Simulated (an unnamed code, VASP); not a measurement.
**Two plane-wave programs on CuSi16**

```
CELL_PARAMETERS angstrom
7.66669 0.00000 0.00000
0.00000 7.66669 0.00000
0.00000 0.00000 21.20348
ATOMIC_POSITIONS crystal
Si 0.00000 0.25000 0.18865
Si 0.00000 0.75000 0.18865
Si 0.50000 0.25000 0.18865
Si 0.50000 0.75000 0.18865
Si 0.00000 0.00000 0.25257
Si 0.00000 0.50000 0.25257
Si 0.50000 0.00000 0.25257
Si 0.50000 0.50000 0.25257
Si 0.25000 0.00000 0.31919
Si 0.25000 0.50000 0.31919
Si 0.75000 0.00000 0.31919
Si 0.75000 0.50000 0.31919
Si 0.25000 0.25000 0.38218
Si 0.25000 0.75000 0.38218
Si 0.75000 0.25000 0.38218
Si 0.75000 0.75000 0.38218
Cu 0.50000 0.41667 0.48593
```

Alike in both runs: task single point; functional PBE; dispersion D3(BJ); k mesh 4 × 4 × 1; occupations gaussian, width 0.05 eV; collinear spin.

```csv
,VASP,unnamed code
version,VASP 6.6.1,unnamed code
potentials or method,"VASP PAW PBE potentials, release 64 (Si, Cu)","scalar-relativistic, plane waves, PAW"
plane-wave cutoff (eV),520,420
valence electrons in the cell,75,83
```

```tsv
	VASP	unnamed code	unnamed code less VASP
gap on the k mesh at the Fermi level (eV)	none	none	-
rms of the force components (eV/Å)	0.292	0.293	+0.0012
net moment per atom (μB)	0.00	0.00	-0.004
```

Atom by atom the forces differ by 0.003 eV/Å (rms over components). A gap of «none» marks a metal or a gap that the smearing closes. VASP's potentials hold 75 valence electrons a cell and the unnamed code's 83, so a difference there can come from the potentials and not from the codes. The unnamed code's warnings: seeded moment not kept, xc potential rough in thin density.

Cost of the runs:

|  | VASP | unnamed code |
| --- | --- | --- |
| wall time | not given | 232 s |
| run on | 4 cores (one MPI rank each) | 2 threads |
| processor | AMD EPYC 9R45 (Zen 5) | Arm Neoverse V2 |
| launch command | `mpirun -np 4 vasp_std > vasp.out` | `dft run input.yaml --threads 2 --pin off --max-ram 6144MiB --backend cpu --events-out ev --progress --plain --runs-dir out` |

Each time is that of a single run on a shared host, so it is rough. A run may also have computed things that aren't shown. The unnamed code was a development build. These times show the scale of the cost.
